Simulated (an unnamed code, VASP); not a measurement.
One calculation of Be16N, two programs

```
Be N
1.0
    -2.29000   -3.96640    0.00000
     3.43500   -1.98320    0.00000
     0.00000    0.00000    7.17686
Be N
16 1
Cartesian
  -0.0045 -3.9626 0.0410
  0.0004 -2.6631 1.7434
  0.1151 -4.0368 3.5289
  0.0064 -2.6944 5.4299
  -1.1620 -1.9922 0.0469
  2.3020 -2.6502 1.7347
  -1.1874 -2.0009 3.5364
  2.3176 -2.6620 5.4702
  1.1352 -1.9765 0.0562
  1.1618 -0.6508 1.7435
  1.1176 -1.9692 3.4967
  1.1856 -0.6438 5.4305
  0.0002 0.0200 0.0467
  1.1512 -4.6299 1.7482
  -0.0049 0.0391 3.5358
  1.0308 -4.5655 5.4386
  -0.0002 -1.3269 4.4852
```

Alike in both runs: functional PBE; k mesh 3 × 3 × 2; occupations fermi-dirac, width 0.05 eV; no spin polarisation.

The unnamed code relaxed the structure, and its values are those at the end. VASP's run is a single point on that final structure, the one shown.

|  | VASP | unnamed code |
| --- | --- | --- |
| version | VASP 6.6.1 | unnamed code |
| potentials or method | VASP PAW PBE potentials, release 64 (Be, N) | scalar-relativistic, plane waves, PAW |
| plane-wave cutoff (eV) | 520 | 420 |
| valence electrons in the cell | 37 | 37 |

```tsv
	VASP	unnamed code	unnamed code less VASP
rms of the force components (eV/Å)	0.017	0.017	-0.0001
```

The functional is the same, so the differences come from potentials, cutoffs and numerics.

The k mesh is coarse, so the values compare programs but aren't converged.

Cost of the runs:

- unnamed code: 14 s of wall time on 1 thread of an Arm Neoverse V1, started by `dft run input.yaml --threads 1 --pin off --max-ram 3072MiB --backend cpu --events-out ev --progress --plain --runs-dir out`.

Each run was timed once on a shared host, so it is rough. The unnamed code's time covers its whole relaxation, of 4 steps. The unnamed code was a development build. These times show the scale of the cost.
